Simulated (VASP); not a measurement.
# WSe2 in VASP: single point with PBEsol

Aim: the single point of WSe2 with PBEsol.

All numbers are computed with VASP 6.6.1; they aren't measurements. Logs are shortened: lines on timing, memory, paths and dates and some standing lists are left out, and cuts for length are marked.

## Step 1: The cell of the first run

The cell holds a slab with vacuum, 3 atoms: a = 3.275 Å, b = 3.275 Å, c = 26.140 Å, α = 90.00°, β = 90.00°, γ = 120.00°.

## Step 2: Single point, PBEsol

The input, INCAR:

```
  PREC = Accurate
  ENCUT = 400
  EDIFF = 1E-6
  ISMEAR = 0
  SIGMA = 0.04
  LREAL = F
  LASPH = T
  NELM = 120
  ALGO = Normal
  ISIF = 2
  LWAVE = F
  LCHARG = F
  LDIPOL = T
  IDIPOL = 3
  DIPOL = 0.5 0.5 0.357
  GGA = PS
  NBANDS = 20
  GGA_COMPAT = F
  NELMDL = -8
```

The input, KPOINTS:

```
regular mesh
0
Gamma
  12 12 1
```

The input, POSCAR:

```
WSe2
1.0
    3.2751291549      0.0000000000      0.0000000000
   -1.6375645775      2.8363450489      0.0000000000
    0.0000000000      0.0000000000     26.1400000000
Se W
2 1
Direct
    0.6666666667      0.3333333333      0.2934742657
    0.6666666667      0.3333333333      0.4214603821
    0.3333333333      0.6666666667      0.3574882145
```

Potentials or basis: VASP PAW PBE potentials, release 64 (Se, W_sv).

Started as:

```sh
$ cat potpaw_PBE.64/Se/POTCAR potpaw_PBE.64/W_sv/POTCAR > POTCAR
$ mpirun -np 1 vasp_std > vasp.out
```

OUTCAR:

```text
PREC = Accurate
   ENCUT = 400
   EDIFF = 1E-6
   ISMEAR = 0
   LREAL = F
   LASPH = T
   NELM = 120
   ISIF = 2
   GGA = PS
   NELMDL = -8

 ion  position               nearest neighbor table
   1  0.667  0.333  0.293-   3 2.52   3 2.52   3 2.52
   2  0.667  0.333  0.421-   3 2.52   3 2.52   3 2.52
   3  0.333  0.667  0.357-   2 2.52   2 2.52   2 2.52   1 2.52   1 2.52   1 2.52

  LATTYP: Found a hexagonal cell.
 ALAT       =     3.2751291549
 C/A-ratio  =     7.9813646313

  Lattice vectors:

 A1 = (   3.2751291549,   0.0000000000,   0.0000000000)
 A2 = (  -1.6375645775,   2.8363450489,   0.0000000000)
 A3 = (   0.0000000000,   0.0000000000,  26.1400000000)

Analysis of symmetry for initial positions (statically):
=====================================================================
 Subroutine PRICEL returns:
 Original cell was already a primitive cell.

 Routine SETGRP: Setting up the symmetry group for a
 hexagonal supercell.

 Subroutine GETGRP returns: Found  6 space group operations
 (whereof  6 operations were pure point group operations)
 out of a pool of 24 trial point group operations.

The static configuration has the point symmetry C_3v.

Analysis of symmetry for dynamics (positions and initial velocities):
=====================================================================
 Subroutine PRICEL returns:
 Original cell was already a primitive cell.

 Routine SETGRP: Setting up the symmetry group for a
 hexagonal supercell.

 Subroutine GETGRP returns: Found  6 space group operations
 (whereof  6 operations were pure point group operations)
 out of a pool of 24 trial point group operations.

The dynamic configuration has the point symmetry C_3v.

 Subroutine INISYM returns: Found  6 space group operations
 (whereof  6 operations are pure point group operations),
 and found     1 'primitive' translations

----------------------------------------------------------------------------------------

                                     Primitive cell

  volume of cell :     242.8248

  direct lattice vectors                    reciprocal lattice vectors
     3.275129155  0.000000000  0.000000000     0.305331470  0.176283207  0.000000000
    -1.637564578  2.836345049  0.000000000     0.000000000  0.352566413  0.000000000
     0.000000000  0.000000000 26.140000000     0.000000000  0.000000000  0.038255547

[... 82 lines left out ...]
   NSW    =      0    number of steps for IOM
   IBRION =     -1    ionic relax: 0-MD 1-quasi-New 2-CG
   NFREE  =      0    steps in history (QN), initial steepest desc. (CG)
   ISIF   =      2    stress and relaxation
   ISYM   =      2    0-nonsym 1-usesym 2-fastsym
   POTIM  = 0.5000    time-step for ionic-motion
   TEBEG  =    0.0;   TEEND  =   0.0 temperature during run
   PSTRESS=    0.0 pullay stress
   NELECT =      26.0000    total number of electrons
   NUPDOWN=      -1.0000    fix difference up-down
   EMIN   =  10.00;   EMAX   =-10.00  energy-range for DOS
   EFERMI =   0.00;   METHOD = LEGACY
   ISMEAR =     0;   SIGMA  =   0.04  broadening in eV -4-tet -1-fermi 0-gaus
   EFERMI_NEDOS =   21; number of points for ismear=-14 and -15
   IALGO  =     38    algorithm
   IMIX   =      4    mixing-type and parameters
     AMIX     =   0.40;   BMIX     =  1.00
     AMIX_MAG =   1.60;   BMIX_MAG =  1.00
  volume/ion in A,a.u.               =      80.94       546.22
  Fermi-wavevector in a.u.,A,eV,Ry     =   0.777383  1.469040  8.222327  0.604324
  Thomas-Fermi vector in A             =   1.880058
   LORBIT       =      0    0 simple, 1 ext, 2 COOP (PROOUT), +10 PAW based schemes
   GGA     = PS    functional components
   LHFCALC =     F    Hartree Fock is set to
   AEXX    =    0.0000 exact exchange contribution
   IVDW    =     0    specifies the selected vdW correction
   LEPSILON=     F    determine dielectric tensor
   LRPA    =     F    only Hartree local field effects (RPA)
 non-spin polarized calculation
 Gauss-broadening in eV      SIGMA  =   0.04
  energy-cutoff  :      400.00
  volume of cell :      242.82
 maximum number of plane-waves:      4453
 NGX is ok and might be reduce to    24
   NGX = 11   NGY = 11   NGZ = 85

 dipolmoment           0.000000      0.000000     -0.000000 electrons x Angstroem

 number of electron      25.9999996 magnetization

 dipolmoment           0.000000      0.000000      0.000052 electrons x Angstroem

 Free energy of the ion-electron system (eV)
  ---------------------------------------------------
  ext. energy  EPLUGINS =         0.00000000
  ---------------------------------------------------
  free energy    TOTEN  =       -23.23424911 eV

  energy without entropy =      -23.23424911  energy(sigma->0) =      -23.23424911

 E-fermi :  -2.2094     XC(G=0):  -3.1027

 val. band max:       -2.3967839178   @ k =   0.3333   0.3333   0.0000
 cond. band min:      -0.7237114523   @ k =   0.3333   0.3333   0.0000
 fundamental gap:      1.6730724655
 Fermi energy:        -2.2094378933

 k-point     1 :       0.0000    0.0000    0.0000
  band No.  band energies     occupation
      1     -76.3497      2.00000
      2     -40.6104      2.00000
      3     -40.4643      2.00000
      4     -40.4643      2.00000
      5     -17.2785      2.00000
      6     -15.9814      2.00000
[... 426 lines left out ...]
     19       4.1170      0.00000
     20       6.3116      0.00000

------------------------ aborting loop because EDIFF is reached ----------------------------------------

 vacuum level on the upper side and lower side of the slab       (xc-potential included)        -0.006        -0.007

  FORCE on cell =-STRESS in cart. coord.  units (eV):
  Direction    XX          YY          ZZ          XY          YZ          ZX
  --------------------------------------------------------------------------------------
  -------------------------------------------------------------------------------------
  Total       -0.0528395     -0.0528395      0.0611758      0.0000000     -0.0000000     -0.0000000
  in kB       -0.3486392     -0.3486392      0.4036430      0.0000000     -0.0000000     -0.0000000
  external PRESSURE =      -0.0978785 kB  Pullay stress =       0.0000000 kB

 VOLUME and BASIS-vectors are now :
 -----------------------------------------------------------------------------
  energy-cutoff  :      400.00
  volume of cell :      242.82
      direct lattice vectors                 reciprocal lattice vectors
     3.275129155  0.000000000  0.000000000     0.305331470  0.176283207  0.000000000
    -1.637564578  2.836345049  0.000000000     0.000000000  0.352566413  0.000000000
     0.000000000  0.000000000 26.140000000     0.000000000  0.000000000  0.038255547

 POSITION                                       TOTAL-FORCE (eV/Angst)
 -----------------------------------------------------------------------------------
      1.63756      0.94545      7.67142         0.000000      0.000000     -0.018637
      1.63756      0.94545     11.01697         0.000000      0.000000      0.034843
     -0.00000      1.89090      9.34474        -0.000000     -0.000000     -0.016206
 -----------------------------------------------------------------------------------
    total drift:                                0.000000     -0.000000      0.000518

  FREE ENERGIE OF THE ION-ELECTRON SYSTEM (eV)
  ---------------------------------------------------
  free  energy   TOTEN  =       -23.2342491081 eV

  energy  without entropy=      -23.2342491081  energy(sigma->0) =      -23.23424911

 vacuum level on the upper side and lower side of the slab         2.739         2.738
```

OSZICAR:

```text
N       E                     dE             d eps       ncg     rms          rms(c)
DAV:   1     0.158361859872E+03    0.15836E+03   -0.11899E+04   928   0.823E+02
DAV:   2    -0.103591574591E+02   -0.16872E+03   -0.16499E+03  1040   0.208E+02
DAV:   3    -0.240335224987E+02   -0.13674E+02   -0.13607E+02  1048   0.594E+01
[... 17 lines left out ...]
DAV:  21    -0.232342285688E+02   -0.35084E-04   -0.14425E-06   788   0.314E-03    0.176E-03
DAV:  22    -0.232342368830E+02   -0.83143E-05   -0.14636E-07   748   0.138E-03    0.818E-04
DAV:  23    -0.232342457760E+02   -0.88930E-05   -0.28708E-07   708   0.127E-03    0.537E-04
DAV:  24    -0.232342486428E+02   -0.28668E-05   -0.97832E-08   704   0.779E-04    0.138E-04
DAV:  25    -0.232342491081E+02   -0.46537E-06   -0.71036E-09   584   0.237E-04
   1 F= -.23234249E+02 E0= -.23234249E+02  d E =-.931570E-13
```

Run time: 80 s. Hardware: 1 thread of Intel Xeon 8481C, shared host; peak memory 0.33 GiB.

What came out:

- Free energy: -23.2342 eV
- Largest force: 0.035 eV/Å
- Band gap on the k mesh: 1.67 eV

Forces on the atoms (eV/Å):
```
Se   0.000  0.000 -0.019
Se   0.000  0.000  0.035
W    0.000  0.000 -0.016
```

Levels at points of the mesh, in eV from the valence-band top:
```csv
k point,band 10,band 11,band 12,band 13,band 14,band 15,band 16,band 17
"(0.00, 0.00, 0.00)",-2.24,-1.18,-1.18,-0.40,3.05,3.05,3.24,3.24
"(0.50, 0.00, 0.00)",-3.00,-2.17,-1.02,-0.86,2.51,2.84,3.75,4.43
```

Caveat: the PAW data sets were made with another functional, which shifts forces and pressure a little; spin-orbit coupling is left out, which moves the levels of the heavy elements.
